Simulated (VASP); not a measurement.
# Cd (Fd-3m) in VASP: further runs, part 2 of 2

VASP 6.6.1.

**3. Relaxation of cell and atoms, PBEsol**

Contents of INCAR:

```
SYSTEM = Cd
PREC = Accurate
ENCUT = 500
EDIFF = 1E-7
ISMEAR = 0
SIGMA = 0.1
LREAL = .FALSE.
LASPH = .TRUE.
NELM = 120
ALGO = Normal
ISIF = 3
LWAVE = .FALSE.
LCHARG = .FALSE.
GGA = PS
IBRION = 2
NSW = 90
EDIFFG = -0.04
GGA_COMPAT = .FALSE.
NELMIN = 4
```

Contents of KPOINTS:

```
regular mesh
0
G
  6 6 6
  0 0 0
```

Contents of POSCAR:

```
Cd
1.0
    0.0000000000      2.9116177100      2.9116177100
    2.9116177100      0.0000000000      2.9116177100
    2.9116177100      2.9116177100      0.0000000000
Cd
2
Direct
    0.5000000000      0.5000000000      0.5000000000
    0.7500000000      0.7500000000      0.7500000000
```

Potentials or basis: VASP PAW PBE potentials, release 64 (Cd).

Command:

```bash
cat potpaw_PBE.64/Cd/POTCAR > POTCAR
mpirun -np 1 vasp_std > vasp.out
```

OUTCAR:

```text
SYSTEM = Cd
   PREC = Accurate
   ENCUT = 500
   EDIFF = 1E-7
   ISMEAR = 0
   LREAL = .FALSE.
   LASPH = .TRUE.
   NELM = 120
   ISIF = 3
   GGA = PS
   IBRION = 2
   NSW = 90
   EDIFFG = -0.04
   NELMIN = 4

 ion  position               nearest neighbor table
   1  0.500  0.500  0.500-   2 2.52   2 2.52   2 2.52   2 2.52
   2  0.750  0.750  0.750-   1 2.52   1 2.52   1 2.52   1 2.52

  LATTYP: Found a face centered cubic cell.
 ALAT       =     5.8232354200

  Lattice vectors:

 A1 = (   0.0000000000,   2.9116177100,   2.9116177100)
 A2 = (   2.9116177100,   0.0000000000,   2.9116177100)
 A3 = (   2.9116177100,   2.9116177100,   0.0000000000)

Analysis of symmetry for initial positions (statically):
=====================================================================
 Subroutine PRICEL returns:
 Original cell was already a primitive cell.

 Routine SETGRP: Setting up the symmetry group for a
 face centered cubic supercell.

 Subroutine GETGRP returns: Found 48 space group operations
 (whereof 24 operations were pure point group operations)
 out of a pool of 48 trial point group operations.

The static configuration has the point symmetry T_d .
 The point group associated with its full space group is O_h .

Analysis of symmetry for dynamics (positions and initial velocities):
=====================================================================
 Subroutine PRICEL returns:
 Original cell was already a primitive cell.

 Routine SETGRP: Setting up the symmetry group for a
 face centered cubic supercell.

 Subroutine GETGRP returns: Found 48 space group operations
 (whereof 24 operations were pure point group operations)
 out of a pool of 48 trial point group operations.

The dynamic configuration has the point symmetry T_d .
 The point group associated with its full space group is O_h .

 Subroutine INISYM returns: Found 48 space group operations
 (whereof 24 operations are pure point group operations),
 and found     1 'primitive' translations

----------------------------------------------------------------------------------------

                                     Primitive cell

  volume of cell :      49.3666

  direct lattice vectors                    reciprocal lattice vectors
     0.000000000  2.911617710  2.911617710    -0.171725841  0.171725841  0.171725841
     2.911617710  0.000000000  2.911617710     0.171725841 -0.171725841  0.171725841
     2.911617710  2.911617710  0.000000000     0.171725841  0.171725841 -0.171725841

  length of vectors
     4.117649254  4.117649254  4.117649254     0.297437882  0.297437882  0.297437882

  position of ions in fractional coordinates (direct lattice)
     0.500000000  0.500000000  0.500000000
     0.750000000  0.750000000  0.750000000

  ion indices of the primitive-cell ions
   primitive index   ion index
                 1           1
                 2           2

----------------------------------------------------------------------------------------

 KPOINTS: regular mesh

Automatic generation of k-mesh.
 Grid dimensions read from file:
 generate k-points for:    6    6    6

 Generating k-lattice:

  Cartesian coordinates                     Fractional coordinates (reciprocal lattice)
    -0.028620974  0.028620974  0.028620974     0.166666667  0.000000000  0.000000000
     0.028620974 -0.028620974  0.028620974     0.000000000  0.166666667  0.000000000
     0.028620974  0.028620974 -0.028620974     0.000000000  0.000000000  0.166666667

  Length of vectors
     0.049572980  0.049572980  0.049572980

  Shift w.r.t. Gamma in fractional coordinates (k-lattice)
     0.000000000  0.000000000  0.000000000

 Subroutine IBZKPT returns following result:
 ===========================================

 Found     16 irreducible k-points:

 Following reciprocal coordinates:
            Coordinates               Weight
  0.000000  0.000000  0.000000      1.000000
  0.166667  0.000000  0.000000      8.000000
  0.333333  0.000000  0.000000      8.000000
  0.500000  0.000000  0.000000      4.000000
  0.166667  0.166667  0.000000      6.000000
  0.333333  0.166667  0.000000     24.000000
[... 8 lines left out ...]
 -0.333333  0.333333  0.166667     24.000000
 -0.333333  0.500000  0.166667     12.000000
   k-points           NKPTS =     16   k-points in BZ     NKDIM =     16   number of bands    NBANDS=     16
   number of dos      NEDOS =    301   number of ions     NIONS =      2
   total plane-waves  NPLWV =  27000
   dimension x,y,z NGX =    30 NGY =   30 NGZ =   30
   dimension x,y,z NGXF=    60 NGYF=   60 NGZF=   60
   ions per type =               2
   NGX,Y,Z   is equivalent  to a cutoff of  12.11, 12.11, 12.11 a.u.
   NGXF,Y,Z  is equivalent  to a cutoff of  24.22, 24.22, 24.22 a.u.
 SYSTEM =  Cd
   PREC   = accura    normal or accurate (medium, high low for compatibility)
   ISTART =      0    job   : 0-new  1-cont  2-samecut
   ICHARG =      2    charge: 1-file 2-atom 10-const
   ISPIN  =      1    spin polarized calculation?
   LNONCOLLINEAR =      F non collinear calculations
   LSORBIT =      F    spin-orbit coupling
   LASPH  =      T    aspherical Exc in radial PAW
   ENCUT  =  500.0 eV  36.75 Ry    6.06 a.u.   7.51  7.51  7.51*2*pi/ulx,y,z
   NELM   =    120;   NELMIN=  4; NELMDL= -5     # of ELM steps
   EDIFF  = 0.1E-06   stopping-criterion for ELM
   LREAL  =      F    real-space projection
   EDIFFG = -.4E-01   stopping-criterion for IOM
   NSW    =     90    number of steps for IOM
   IBRION =      2    ionic relax: 0-MD 1-quasi-New 2-CG
   NFREE  =      1    steps in history (QN), initial steepest desc. (CG)
   ISIF   =      3    stress and relaxation
   ISYM   =      2    0-nonsym 1-usesym 2-fastsym
   POTIM  = 0.5000    time-step for ionic-motion
   TEBEG  =    0.0;   TEEND  =   0.0 temperature during run
   PSTRESS=    0.0 pullay stress
   NELECT =      24.0000    total number of electrons
   NUPDOWN=      -1.0000    fix difference up-down
   EMIN   =  10.00;   EMAX   =-10.00  energy-range for DOS
   EFERMI =   0.00;   METHOD = LEGACY
   ISMEAR =     0;   SIGMA  =   0.10  broadening in eV -4-tet -1-fermi 0-gaus
   EFERMI_NEDOS =   21; number of points for ismear=-14 and -15
   IALGO  =     38    algorithm
   IMIX   =      4    mixing-type and parameters
     AMIX     =   0.40;   BMIX     =  1.00
     AMIX_MAG =   1.60;   BMIX_MAG =  1.00
  volume/ion in A,a.u.               =      24.68       166.57
  Fermi-wavevector in a.u.,A,eV,Ry     =   1.287264  2.432576 22.545508  1.657048
  Thomas-Fermi vector in A             =   2.419289
   LORBIT       =      0    0 simple, 1 ext, 2 COOP (PROOUT), +10 PAW based schemes
   GGA     = PS    functional components
   LHFCALC =     F    Hartree Fock is set to
   AEXX    =    0.0000 exact exchange contribution
   IVDW    =     0    specifies the selected vdW correction
   LEPSILON=     F    determine dielectric tensor
   LRPA    =     F    only Hartree local field effects (RPA)
 conjugate gradient relaxation of ions
 non-spin polarized calculation
 Gauss-broadening in eV      SIGMA  =   0.10
  energy-cutoff  :      500.00
  volume of cell :       49.37
 maximum number of plane-waves:      1272
   NGX = 15   NGY = 15   NGZ = 15

--------------------------------------- Ionic step        1  -------------------------------------------

 number of electron      24.0000012 magnetization

 Free energy of the ion-electron system (eV)
  ---------------------------------------------------
  ext. energy  EPLUGINS =         0.00000000
  ---------------------------------------------------
  free energy    TOTEN  =        -0.67462913 eV

  energy without entropy =       -0.66076004  energy(sigma->0) =       -0.66769459

 E-fermi :   1.7907     XC(G=0): -10.2592

 val. band max:        1.7302685117   @ k =  -0.3333   0.3333   0.1667
 cond. band min:       1.8346282544   @ k =   0.5000   0.3333   0.0000
 fundamental gap:      0.1043597427
 Fermi energy:         1.7907159567

 k-point     1 :       0.0000    0.0000    0.0000
  band No.  band energies     occupation
      1      -8.3132      2.00000
      2      -8.3132      2.00000
      3      -8.3132      2.00000
      4      -8.2519      2.00000
      5      -8.2519      2.00000
      6      -6.8724      2.00000
[... 8 lines left out ...]
     15       9.1020      0.00000
     16       9.1020      0.00000
[... 388 lines left out ...]
  energy  without entropy=       -1.3841833154  energy(sigma->0) =       -1.38867734

--------------------------------------- Ionic step        4  -------------------------------------------

 number of electron      24.0000015 magnetization

 Free energy of the ion-electron system (eV)
  ---------------------------------------------------
  ext. energy  EPLUGINS =         0.00000000
  ---------------------------------------------------
  free energy    TOTEN  =        -1.39408323 eV

  energy without entropy =       -1.38523897  energy(sigma->0) =       -1.38966110

 E-fermi :   0.2979     XC(G=0):  -8.7292

 val. band max:        0.2489268465   @ k =   0.3333   0.1667   0.0000
 cond. band min:       0.4703475392   @ k =  -0.3333   0.5000   0.1667
 fundamental gap:      0.2214206927
 Fermi energy:         0.2979020473

 k-point     1 :       0.0000    0.0000    0.0000
  band No.  band energies     occupation
      1      -8.9226      2.00000
      2      -8.9226      2.00000
      3      -8.9226      2.00000
      4      -8.8614      2.00000
      5      -8.8614      2.00000
      6      -8.0911      2.00000
[... 8 lines left out ...]
     15       5.8962      0.00000
     16       6.1137      0.00000
[... 312 lines left out ...]
  FREE ENERGIE OF THE ION-ELECTRON SYSTEM (eV)
  ---------------------------------------------------
  free  energy   TOTEN  =        -1.3940832300 eV

  energy  without entropy=       -1.3852389739  energy(sigma->0) =       -1.38966110

 reached required accuracy - stopping structural energy minimisation
```

CONTCAR:

```text
Cd
   1.00000000000000
     0.0000000000000000    3.2360717709068378    3.2360717709068378
     3.2360717709068378    0.0000000000000000    3.2360717709068378
     3.2360717709068378    3.2360717709068378   -0.0000000000000000
  Cd
     2
Direct
     0.5000000000000000    0.5000000000000000    0.5000000000000000
     0.7500000000000000    0.7500000000000000    0.7500000000000000

  0.00000000E+00  0.00000000E+00  0.00000000E+00
  0.00000000E+00  0.00000000E+00  0.00000000E+00
```

Run time: 23 s. Hardware: 1 thread of Intel Xeon 8481C, shared host; peak memory 0.17 GiB.

Results:

| Quantity | Value |
| --- | --- |
| Free energy | -1.3941 eV |
| Relaxed volume | 33.89 Å³/atom |
| Relaxed cell | a = 4.576 Å, b = 4.576 Å, c = 4.576 Å, α = 60.00°, β = 60.00°, γ = 60.00° |
| Space group after relaxing (to 0.1 Å) | Fd-3m (No. 227) |
| Energy gained by relaxing | 359.7 meV/atom |
| Ionic steps | 4 |
| Pressure after relaxing | 0.0 GPa |
| Band gap on the k mesh | zero (bands 12 and 13 overlap by 5.20 eV) |

The path:
```csv
step,energy change (eV),largest force (eV/Å),pressure (GPa),volume (Å³)
1,0.0000,0.0000,17.73,49.37
2,-0.7042,0.0000,-1.17,71.56
3,-0.7185,0.0000,0.34,66.77
4,-0.7195,0.0000,-0.05,67.78
```

Final structure:
```
CELL_PARAMETERS angstrom
0.00000 3.23607 3.23607
3.23607 0.00000 3.23607
3.23607 3.23607 0.00000
ATOMIC_POSITIONS crystal
Cd 0.50000 0.50000 0.50000
Cd 0.75000 0.75000 0.75000
```

Caveat: the volume moved by over 15 % at a fixed basis, so the end points are rough; the PAW data sets were made with another functional, which shifts forces and pressure a little.

The gap in the log of VASP goes by the Fermi energy; the results here count the filled bands.